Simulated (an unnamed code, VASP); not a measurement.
VCl3O in VASP and in the unnamed code

```
CELL_PARAMETERS angstrom
14.00000 0.00000 0.00000
0.00000 14.50000 0.00000
0.00000 0.00000 15.00000
ATOMIC_POSITIONS crystal
V 0.49877 0.49895 0.49895
O 0.56335 0.56198 0.55922
Cl 0.59039 0.41444 0.41817
Cl 0.41155 0.58645 0.41691
Cl 0.41154 0.41508 0.58445
```

Alike in both runs: functional PBE; k mesh 1 × 1 × 1; occupations gaussian, width 0.005 eV; no spin polarisation.

The unnamed code relaxed the structure, and its values are those at the end. VASP's run is a single point on that final structure, the one shown.

|  | VASP | unnamed code |
| --- | --- | --- |
| version | VASP 6.6.1 | unnamed code |
| potentials or method | VASP PAW PBE potentials, release 64 (V_sv, O, Cl) | scalar-relativistic, plane waves, PAW |
| plane-wave cutoff (eV) | 520 | 420 |
| valence electrons in the cell | 40 | 40 |

|  | VASP | unnamed code | unnamed code less VASP |
| --- | --- | --- | --- |
| gap on the k mesh at the Fermi level (eV) | 3.09 | 3.10 | +0.007 |
| rms of the force components (eV/Å) | 0.213 | 0.002 | -0.2113 |

One of these differences is far larger than is usual between the two programs; its cause wasn't traced. With one functional, cell and mesh, what is left measures potentials, basis and numerics.

How long it took:

- unnamed code: 31 s of wall time on 4 threads of an AMD EPYC 7R43 (Zen 3), started by `dft run input.yaml --threads 4 --pin off --max-ram 11264MiB --backend cpu --events-out ev --progress --plain --runs-dir out`.

Each run was timed once on a host shared with other jobs, which can slow it. The unnamed code's time covers its whole relaxation, of 4 steps. The unnamed code was a development build.
